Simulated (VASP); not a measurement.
Runs of VASP 6.6.1 on ZnAu. The structure is that of space group Pm-3m (No. 221), or close to it. The cells are those of the table. 

```csv
level,cell,k mesh,cutoff (eV),gap on the mesh (eV),pressure (GPa)
r2SCAN,"a = 3.154 Å, 2 atoms",10 × 10 × 10,550,none,-0.5
PBE,"a = 3.169 Å, 2 atoms",6 × 6 × 6,520,none,(a)
r2SCAN,"a = 3.148 Å, 2 atoms",10 × 10 × 10,550,none,0.3
PBE,"a = 3.186 Å, 2 atoms",6 × 6 × 6,520,none,0.5
```

Alike in all rows: potentials or basis VASP PAW PBE potentials, release 64 (Zn, Au); no spin polarisation.

Task: Fill in the values left out.

Result: (a) 2.5.

Caveats: spin-orbit coupling is left out, which moves the levels of the heavy elements; the PAW data sets were made with another functional, which shifts forces and pressure a little (at least some runs).

A k mesh can miss the band edges, and the runs leave out spin-orbit coupling on Au.

A gap of «none» marks levels without a gap at the run's occupations.

Timing: 4 timed runs behind this (inputs of 2 atoms) needed 5.4 to 74 s of wall time each, on one MPI rank of Intel Xeon 8481C or Intel Xeon Platinum 8124M (Skylake/Cascade Lake). The hosts were shared with other jobs, which can slow a run.
